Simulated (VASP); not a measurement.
Eu: single point with PBEsol

The system is Eu.

```
CELL_PARAMETERS angstrom
-2.30300 2.30300 2.30300
2.30300 -2.30300 2.30300
2.30300 2.30300 -2.30300
ATOMIC_POSITIONS crystal
Eu 0.00000 0.00000 0.00000
```

```json
{"Program": "VASP 6.6.1", "Task": "single point", "Functional": "PBEsol", "Potentials or basis": "VASP PAW PBE potentials, release 64 (Eu)", "Cutoff": "600 eV", "k mesh": "6 × 6 × 6", "Occupations": "gaussian, width 0.1 eV", "Spin": "no spin polarisation", "Dipole correction": "no", "Further INCAR settings": "ALGO = Normal; EDIFF = 1e-06; NBANDS = 14"}
```

```
Pressure               : -6.0 GPa
Band gap on the k mesh : zero (an odd number of electrons rules out a gap without spin polarisation)
```

Levels at points of the mesh, in eV from the Fermi level:
| k point | band 5 | band 6 | band 7 | band 8 | band 9 | band 10 | band 11 | band 12 |
| --- | --- | --- | --- | --- | --- | --- | --- | --- |
| (0.00, 0.00, 0.00) | -3.75 | -0.07 | -0.07 | -0.07 | 0.06 | 0.06 | 0.06 | 0.12 |
| (0.50, 0.00, 0.00) | -1.19 | -0.07 | -0.06 | -0.02 | 0.03 | 0.04 | 0.06 | 0.08 |
| (0.50, 0.50, 0.50) | -0.46 | -0.46 | -0.05 | -0.04 | -0.04 | -0.04 | 0.08 | 0.08 |

Wall time 20 s on 1 thread of Intel(R) Xeon(R) Processor (Emerald Rapids) (shared host), peak memory 0.19 GiB.

Caveat: the cell stands under tension; the PAW data sets were made with another functional, which shifts forces and pressure a little; spin-orbit coupling is left out, which moves the levels of the heavy elements; semilocal functionals describe open f shells poorly, which spoils levels, moments and volumes. Spin polarisation is off, so any magnetic state and its effect on volume and gap are missing.
